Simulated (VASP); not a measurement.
Input of a VASP 6.6.1 run:

INCAR

```
SYSTEM = TaIn2
PREC     = Accurate       ! precision mode
ENCUT    = 500            ! plane-wave cutoff, eV
EDIFF    = 1E-6           ! SCF threshold, eV
ISMEAR   = 0              ! smearing method
SIGMA    = 0.1            ! smearing width, eV
LREAL    = .False.        ! projectors in reciprocal space
LASPH    = .True.         ! aspherical terms in the spheres
NELM     = 120            ! most SCF steps
ALGO     = Normal         ! electronic algorithm
ISIF     = 2              ! what is computed and relaxed
LWAVE    = .False.        ! write WAVECAR
LCHARG   = .False.        ! write CHGCAR
GGA      = PE             ! functional
NBANDS   = 26             ! bands
GGA_COMPAT= .False.
```

The input KPOINTS:

```
regular mesh
0
Gamma
  6 6 6
  0 0 0
```

File POSCAR:

```
TaIn2
1.0
    5.0168941691      0.0000000000      0.0000000000
   -2.5084470845      4.3447577985      0.0000000000
    0.0000000000      0.0000000000      2.8856963981
Ta In
1 2
Direct
    0.0000000000      0.0000000000      0.0000000000
    0.3333333333      0.6666666667      0.5000000000
    0.6666666667      0.3333333333      0.5000000000
```

Potentials or basis: VASP PAW PBE potentials, release 64 (Ta_pv, In_d).

Run with:

```console
$ cat potpaw_PBE.64/Ta_pv/POTCAR potpaw_PBE.64/In_d/POTCAR > POTCAR
$ mpirun -np 1 vasp_std > vasp.out
```

Q: Predict the pressure.

A: -0.2 GPa.

Q: Predict the band gap on the k mesh.

A: Zero (an odd number of electrons rules out a gap without spin polarisation).

Stress tensor (GPa, compression positive):
```
-0.18  0.00  0.00
 0.00 -0.18  0.00
 0.00  0.00 -0.32
```

Caveat: the k points lie up to 0.36 Å⁻¹ apart, too coarse for converged energies and pressures of a metal; spin-orbit coupling is left out, which moves the levels of the heavy elements.

The PBE single point behind this (3 atoms in its input) needed 43 s (wall time) on one MPI rank of Intel Xeon (Emerald Rapids). The host was shared with other jobs.
